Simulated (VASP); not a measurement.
# C10N in VASP: a series of runs

Runs on C10N. Level: PBE+D3(BJ). Tasks: single point.

All numbers are computed with VASP 6.6.1; they aren't measurements. Logs are shortened: lines on timing, memory, paths and dates and some standing lists are left out, and cuts for length are marked.

### Step 1. The cell of the first run

The cell holds a slab with vacuum, 22 atoms: a = 5.030 Å, b = 3.557 Å, c = 23.375 Å, α = 90.00°, β = 90.00°, γ = 90.00°.

### Step 2. Single point, PBE+D3(BJ)

INCAR

```
  PREC = Accurate
  ENCUT = 520
  EDIFF = 1E-6
  ISMEAR = 0
  SIGMA = 0.05
  LREAL = Auto
  LASPH = True
  NELM = 60
  ALGO = Normal
  ISIF = 2
  LWAVE = False
  LCHARG = False
  LDIPOL = True
  IDIPOL = 3
  DIPOL = 0.5 0.5 0.300
  GGA = PE
  IVDW = 12
  NBANDS = 62
```

KPOINTS

```
regular mesh
0
Gamma
  5 8 1
```

POSCAR

```
C10N
1.0
    5.0304222913      0.0000000000      0.0000000000
    0.0000000000      3.5570457144      0.0000000000
    0.0000000000      0.0000000000     23.3751415636
C N
20 2
Direct
    0.2500000000      0.0000000000      0.1711219583
    0.7500000000      0.0000000000      0.1711219583
    0.0000000000      0.2500000000      0.1711219583
    0.5000000000      0.2500000000      0.1711219583
    0.0000000000      0.5000000000      0.2249229405
    0.5000000000      0.5000000000      0.2249229405
    0.2500000000      0.7500000000      0.2249229405
    0.7500000000      0.7500000000      0.2249229405
    0.2500000000      0.0023818349      0.2785827709
    0.7500000000      0.0023818349      0.2785827709
    0.0000000000      0.2476181651      0.2785827709
    0.5000000000      0.2476181651      0.2785827709
    0.0000000000      0.5094747643      0.3338767234
    0.5000000000      0.5094747643      0.3338767234
    0.2500000000      0.7405252357      0.3338767234
    0.7500000000      0.7405252357      0.3338767234
    0.2500000000      0.0286707462      0.3796829011
    0.7500000000      0.0286707462      0.3796829011
    0.0000000000      0.2213292538      0.3796829011
    0.5000000000      0.2213292538      0.3796829011
    0.2500000000      0.2786707462      0.5037463209
    0.2500000000      0.2786707462      0.5508048595
```

Potentials or basis: VASP PAW PBE potentials, release 64 (C, N).

The run is started by

```sh
> cat potpaw_PBE.64/C/POTCAR potpaw_PBE.64/N/POTCAR > POTCAR
> mpirun -np 1 vasp_std > vasp.out
```

OUTCAR:

```text
PREC = Accurate
   ENCUT = 520
   EDIFF = 1E-6
   ISMEAR = 0
   LREAL = Auto
   LASPH = True
   NELM = 60
   ISIF = 2
   GGA = PE
   IVDW = 12
 IVDW          = 12

 ion  position               nearest neighbor table
   1  0.250  0.000  0.171-   3 1.54   4 1.54   7 1.54
   2  0.750  0.000  0.171-   3 1.54   4 1.54   8 1.54
   3  0.000  0.250  0.171-   1 1.54   2 1.54   5 1.54
   4  0.500  0.250  0.171-   1 1.54   2 1.54   6 1.54
   5  0.000  0.500  0.225-   7 1.54   8 1.54   3 1.54  11 1.54
   6  0.500  0.500  0.225-   7 1.54   8 1.54   4 1.54  12 1.54
   7  0.250  0.750  0.225-   5 1.54   6 1.54   1 1.54   9 1.54
   8  0.750  0.750  0.225-   5 1.54   6 1.54   2 1.54  10 1.54
   9  0.250  0.002  0.279-  11 1.53  12 1.53   7 1.54  15 1.59
  10  0.750  0.002  0.279-  11 1.53  12 1.53   8 1.54  16 1.59
  11  0.000  0.248  0.279-   9 1.53  10 1.53   5 1.54  13 1.59
  12  0.500  0.248  0.279-   9 1.53  10 1.53   6 1.54  14 1.59
  13  0.000  0.509  0.334-  19 1.48  16 1.50  15 1.50  11 1.59
  14  0.500  0.509  0.334-  20 1.48  16 1.50  15 1.50  12 1.59
  15  0.250  0.741  0.334-  17 1.48  14 1.50  13 1.50   9 1.59
  16  0.750  0.741  0.334-  18 1.48  14 1.50  13 1.50  10 1.59
  17  0.250  0.029  0.380-  19 1.43  20 1.43  15 1.48
  18  0.750  0.029  0.380-  19 1.43  20 1.43  16 1.48
  19  0.000  0.221  0.380-  17 1.43  18 1.43  13 1.48
  20  0.500  0.221  0.380-  17 1.43  18 1.43  14 1.48
  21  0.250  0.279  0.504-  22 1.10
  22  0.250  0.279  0.551-  21 1.10

  LATTYP: Found a simple orthorhombic cell.
 ALAT       =     3.5570457144
 B/A-ratio  =     1.4142135624
 C/A-ratio  =     6.5715044001

  Lattice vectors:

 A1 = (   0.0000000000,  -3.5570457144,   0.0000000000)
 A2 = (   5.0304222913,   0.0000000000,   0.0000000000)
 A3 = (   0.0000000000,   0.0000000000,  23.3751415636)

Analysis of symmetry for initial positions (statically):
=====================================================================
 Subroutine PRICEL returns:
 Original cell was already a primitive cell.

 Routine SETGRP: Setting up the symmetry group for a
 simple orthorhombic supercell.

 Subroutine GETGRP returns: Found  2 space group operations
 (whereof  1 operations were pure point group operations)
 out of a pool of  8 trial point group operations.

The static configuration has the point symmetry C_1 .
 The point group associated with its full space group is C_1h.

Analysis of symmetry for dynamics (positions and initial velocities):
=====================================================================
 Subroutine PRICEL returns:
 Original cell was already a primitive cell.

 Routine SETGRP: Setting up the symmetry group for a
 simple orthorhombic supercell.

 Subroutine GETGRP returns: Found  2 space group operations
 (whereof  1 operations were pure point group operations)
 out of a pool of  8 trial point group operations.

The dynamic configuration has the point symmetry C_1 .
 The point group associated with its full space group is C_1h.

 Subroutine INISYM returns: Found  2 space group operations
 (whereof  1 operations are pure point group operations),
 and found     1 'primitive' translations

----------------------------------------------------------------------------------------

                                     Primitive cell

  volume of cell :     418.2617

  direct lattice vectors                    reciprocal lattice vectors
     5.030422291  0.000000000  0.000000000     0.198790468  0.000000000  0.000000000
     0.000000000  3.557045714  0.000000000     0.000000000  0.281132175  0.000000000
     0.000000000  0.000000000 23.375141564     0.000000000  0.000000000  0.042780490

  length of vectors
     5.030422291  3.557045714 23.375141564     0.198790468  0.281132175  0.042780490

  position of ions in fractional coordinates (direct lattice)
     0.250000000  0.000000000  0.171121958
     0.750000000  0.000000000  0.171121958
     0.000000000  0.250000000  0.171121958
     0.500000000  0.250000000  0.171121958
     0.000000000  0.500000000  0.224922941
     0.500000000  0.500000000  0.224922941
[... 14 lines left out ...]
     0.250000000  0.278670746  0.503746321
     0.250000000  0.278670746  0.550804859

  ion indices of the primitive-cell ions
   primitive index   ion index
[... 36 lines left out ...]
     0.000000000  0.000000000  0.042780490     0.000000000  0.000000000  1.000000000

  Length of vectors
     0.039758094  0.035141522  0.042780490

  Shift w.r.t. Gamma in fractional coordinates (k-lattice)
     0.000000000  0.000000000  0.000000000

 Subroutine IBZKPT returns following result:
 ===========================================

 Found     15 irreducible k-points:

 Following reciprocal coordinates:
            Coordinates               Weight
  0.000000  0.000000  0.000000      1.000000
  0.200000  0.000000  0.000000      2.000000
  0.400000  0.000000  0.000000      2.000000
  0.000000  0.125000  0.000000      2.000000
  0.200000  0.125000  0.000000      4.000000
  0.400000  0.125000  0.000000      4.000000
  0.000000  0.250000  0.000000      2.000000
  0.200000  0.250000  0.000000      4.000000
  0.400000  0.250000  0.000000      4.000000
  0.000000  0.375000  0.000000      2.000000
  0.200000  0.375000  0.000000      4.000000
  0.400000  0.375000  0.000000      4.000000
  0.000000  0.500000  0.000000      1.000000
  0.200000  0.500000  0.000000      2.000000
  0.400000  0.500000  0.000000      2.000000
   k-points           NKPTS =     15   k-points in BZ     NKDIM =     15   number of bands    NBANDS=     62
   number of dos      NEDOS =    301   number of ions     NIONS =     22
   total plane-waves  NPLWV = 201600
   dimension x,y,z NGX =    40 NGY =   28 NGZ =  180
   dimension x,y,z NGXF=    80 NGYF=   56 NGZF=  360
   ions per type =              20   2
   NGX,Y,Z   is equivalent  to a cutoff of  13.22, 13.09, 12.80 a.u.
   NGXF,Y,Z  is equivalent  to a cutoff of  26.44, 26.17, 25.60 a.u.
 SYSTEM =  unknown system
   PREC   = accura    normal or accurate (medium, high low for compatibility)
   ISTART =      0    job   : 0-new  1-cont  2-samecut
   ICHARG =      2    charge: 1-file 2-atom 10-const
   ISPIN  =      1    spin polarized calculation?
   LNONCOLLINEAR =      F non collinear calculations
   LSORBIT =      F    spin-orbit coupling
   LASPH  =      T    aspherical Exc in radial PAW
   ENCUT  =  520.0 eV  38.22 Ry    6.18 a.u.   9.35  6.61 43.46*2*pi/ulx,y,z
   NELM   =     60;   NELMIN=  2; NELMDL= -5     # of ELM steps
   EDIFF  = 0.1E-05   stopping-criterion for ELM
   LREAL  =      T    real-space projection
   EDIFFG = 0.1E-04   stopping-criterion for IOM
   NSW    =      0    number of steps for IOM
   IBRION =     -1    ionic relax: 0-MD 1-quasi-New 2-CG
   NFREE  =      0    steps in history (QN), initial steepest desc. (CG)
   ISIF   =      2    stress and relaxation
   ISYM   =      2    0-nonsym 1-usesym 2-fastsym
   POTIM  = 0.5000    time-step for ionic-motion
   TEBEG  =    0.0;   TEEND  =   0.0 temperature during run
   PSTRESS=    0.0 pullay stress
   NELECT =      90.0000    total number of electrons
   NUPDOWN=      -1.0000    fix difference up-down
   EMIN   =  10.00;   EMAX   =-10.00  energy-range for DOS
   EFERMI =   0.00;   METHOD = LEGACY
   ISMEAR =     0;   SIGMA  =   0.05  broadening in eV -4-tet -1-fermi 0-gaus
   EFERMI_NEDOS =   21; number of points for ismear=-14 and -15
   IALGO  =     38    algorithm
   IMIX   =      4    mixing-type and parameters
     AMIX     =   0.40;   BMIX     =  1.00
     AMIX_MAG =   1.60;   BMIX_MAG =  1.00
  volume/ion in A,a.u.               =      19.01       128.30
  Fermi-wavevector in a.u.,A,eV,Ry     =   0.981009  1.853838 13.093954  0.962378
  Thomas-Fermi vector in A             =   2.111983
   LORBIT       =      0    0 simple, 1 ext, 2 COOP (PROOUT), +10 PAW based schemes
   GGA     = PE    functional components
   LHFCALC =     F    Hartree Fock is set to
   AEXX    =    0.0000 exact exchange contribution
   IVDW    =    12    specifies the selected vdW correction
   LEPSILON=     F    determine dielectric tensor
   LRPA    =     F    only Hartree local field effects (RPA)
 non-spin polarized calculation
 Gauss-broadening in eV      SIGMA  =   0.05
  energy-cutoff  :      520.00
  volume of cell :      418.26
 maximum number of plane-waves:     11309
 NGX is ok and might be reduce to    40

 dipolmoment           0.000000      0.000000      0.125389 electrons x Angstroem

 number of electron      90.0000008 magnetization

 dipolmoment           0.000000      0.000000     -0.055097 electrons x Angstroem

 Free energy of the ion-electron system (eV)
  ---------------------------------------------------
  ext. energy  EPLUGINS =         0.00000000
  ---------------------------------------------------
  free energy    TOTEN  =      -185.09189921 eV

  energy without entropy =     -185.08687991  energy(sigma->0) =     -185.08938956

 E-fermi :  -1.0680     XC(G=0):  -5.1274

 val. band max:       -1.0815829770   @ k =   0.4000   0.5000   0.0000
 cond. band min:      -1.0230251725   @ k =   0.2000   0.5000   0.0000
 fundamental gap:      0.0585578045
 Fermi energy:        -1.0680290624

 k-point     1 :       0.0000    0.0000    0.0000
  band No.  band energies     occupation
      1     -24.2862      2.00000
      2     -22.5807      2.00000
      3     -20.7082      2.00000
      4     -18.1343      2.00000
      5     -18.1337      2.00000
      6     -17.6712      2.00000
[... 889 lines left out ...]
     56       6.8724      0.00000
     57       7.1329      0.00000
 [bands above 57 left out]

------------------------ aborting loop because EDIFF is reached ----------------------------------------

 vacuum level on the upper side and lower side of the slab       (xc-potential included)        -0.408         0.118

 Edisp (eV)   -3.13460

 E8    (eV) :    -0.9372

  FORCE on cell =-STRESS in cart. coord.  units (eV):
  Direction    XX          YY          ZZ          XY          YZ          ZX
  --------------------------------------------------------------------------------------
  -------------------------------------------------------------------------------------
  Total      -8.22928    11.20518    -1.34490     0.00000     0.18965     0.00000
  in kB     -31.52275    42.92214    -5.15170     0.00000     0.72646     0.00000
  external pressure =        2.08 kB  Pullay stress =        0.00 kB

 VOLUME and BASIS-vectors are now :
 -----------------------------------------------------------------------------
  energy-cutoff  :      520.00
  volume of cell :      418.26
      direct lattice vectors                 reciprocal lattice vectors
     5.030422291  0.000000000  0.000000000     0.198790468  0.000000000  0.000000000
     0.000000000  3.557045714  0.000000000     0.000000000  0.281132175  0.000000000
     0.000000000  0.000000000 23.375141564     0.000000000  0.000000000  0.042780490

 POSITION                                       TOTAL-FORCE (eV/Angst)
 -----------------------------------------------------------------------------------
      1.25761      0.00000      4.00000         0.000000      4.256728      0.947077
      3.77282      0.00000      4.00000         0.000000      4.259470      0.945886
      0.00000      0.88926      4.00000        -0.003565     -4.259716      0.943420
      2.51521      0.88926      4.00000         0.003565     -4.259716      0.943420
      0.00000      1.77852      5.25761        -0.001502      1.063840     -0.975603
      2.51521      1.77852      5.25761         0.001502      1.063840     -0.975603
[... 14 lines left out ...]
      1.25761      0.99124     11.77514         0.000000      0.112235     -1.935600
      1.25761      0.99124     12.87514         0.000000     -0.025452      2.193707
 -----------------------------------------------------------------------------------
    total drift:                                0.000000      0.000990     -0.035244

  FREE ENERGIE OF THE ION-ELECTRON SYSTEM (eV)
  ---------------------------------------------------
  free  energy   TOTEN  =      -188.2265013945 eV

  energy  without entropy=     -188.2214821004  energy(sigma->0) =     -188.22399175

 vacuum level on the upper side and lower side of the slab         4.291         4.832
```

Wall time 18 min (1 thread of Intel Xeon Platinum 8275CL at 3.00GHz (Skylake/Cascade Lake), shared host); peak memory 0.6 GiB.

What came out:

```
Free energy                : -188.2265 eV
Largest force              : 4.363 eV/Å
Band gap on the k mesh     : zero (bands 45 and 46 overlap by 0.02 eV)
Dispersion energy per atom : -0.142 eV
```

Forces on the atoms (eV/Å):
```
C    0.000  4.257  0.947
C    0.000  4.259  0.946
C   -0.004 -4.260  0.943
C    0.004 -4.260  0.943
C   -0.002  1.064 -0.976
C    0.002  1.064 -0.976
C    0.000 -1.064 -0.960
C    0.000 -1.059 -0.984
C    0.000 -0.006 -0.023
C    0.000  0.000  0.027
C    0.000  0.003  0.001
C    0.000  0.003  0.001
C    0.010  0.002 -0.008
C   -0.010  0.002 -0.008
C    0.000  0.046 -0.001
C    0.000 -0.024 -0.030
C    0.000 -0.068 -0.093
C    0.000  0.000  0.084
C   -0.023 -0.023 -0.047
C    0.023 -0.023 -0.047
N    0.000  0.112 -1.936
N    0.000 -0.025  2.194
```

Caveat: the standard files for N, O and F lose accuracy on very short bonds.

(Continued in part 2 of 2.)

The gap in the log of VASP goes by the Fermi energy; the results here count the filled bands.